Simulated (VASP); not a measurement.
Input of a VASP 6.6.1 run:

The input INCAR:

```
SYSTEM = Ti
PREC = Accurate ; ENCUT = 500
EDIFF = 1E-6 ; ISMEAR = -1
SIGMA = 0.1 ; LREAL = .False.
LASPH = .True. ; NELM = 120
ALGO = Normal ; ISIF = 2
LWAVE = .False. ; LCHARG = .False.
NBANDS = 25 ; GGA_COMPAT = .False.
```

KPOINTS

```
Automatic mesh
0
Gamma
  8 8 11
  0 0 0
```

POSCAR

```
Ti
1.0
    4.4290078177      0.0000000000      0.0000000000
   -2.2145039089      3.8356332837      0.0000000000
    0.0000000000      0.0000000000      2.7557412685
Ti
3
Direct
    0.0000000000      0.0000000000      0.0000000000
    0.3333333333      0.6666666667      0.5000000000
    0.6666666667      0.3333333333      0.5000000000
```

Potentials or basis: VASP PAW LDA potentials, release 64 (Ti_sv).

Run with:

```sh
$ cat potpaw_LDA.64/Ti_sv/POTCAR > POTCAR
$ mpirun -np 1 vasp_std > vasp.out
```

Task: Estimate the pressure.

Result: 1.9 GPa.

Task: What does it give for the band gap on the k mesh?

Result: Zero (bands 18 and 19 overlap by 0.41 eV).

The LDA single point behind this (3 atoms in its input) took 33 s on one MPI rank of Intel Xeon 8481C. The host was shared, so the time is rough.
